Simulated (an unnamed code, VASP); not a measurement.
CaCu3C2 in VASP and in the unnamed code

```xyz
6
Lattice="2.8701 0.0000 0.0000 0.0000 2.8701 0.0000 0.0000 0.0000 9.2761" Properties=species:S:1:pos:R:3 pbc="T T T"
Ca    1.4351    1.4351    4.6380
Cu    0.0000    0.0000    0.0000
Cu    0.0000    0.0000    6.9055
Cu    0.0000    0.0000    2.3706
C     1.4351    1.4351    7.3951
C     1.4351    1.4351    1.8810
```

Change from the starting cell: species swapped into the MgSc3Ru2 type (P4/mmm, No. 123).

Alike in both runs: functional PBE; k mesh 14 × 14 × 4; occupations gaussian, width 0.1 eV; no spin polarisation.

The unnamed code relaxed the structure, and its values are those at the end. VASP's run is a single point on that final structure, the one shown.

|  | VASP | unnamed code |
| --- | --- | --- |
| version | VASP 6.6.1 | unnamed code |
| potentials or method | VASP PAW PBE potentials, release 64 (Ca_sv, Cu, C) | scalar-relativistic, plane waves, PAW |
| plane-wave cutoff (eV) | 520 | 420 |
| valence electrons in the cell | 51 | 75 |

```csv
,VASP,unnamed code,unnamed code less VASP
gap on the k mesh at the Fermi level (eV),none,none,-
pressure (GPa),0.5,0.0,-0.47
rms of the force components (eV/Å),0.012,0.001,-0.0118
```

A gap of «none» marks a metal or a gap that the smearing closes. With one functional, cell and mesh, what is left measures potentials, basis and numerics. VASP's potentials hold 51 valence electrons a cell and the unnamed code's 75, so a difference there can come from the potentials and not from the codes.

Cost of the runs:

- unnamed code: 115 s of wall time on 1 thread of an Arm Neoverse V1, started by `dft run input.yaml --threads 1 --pin off --max-ram 2560MiB --backend cpu --events-out ev --progress --plain --runs-dir out`.

Each time is that of a single run on a shared host, so it is rough. The unnamed code's time covers its whole relaxation, of 6 steps. The unnamed code was a development build. These times show the scale of the cost.
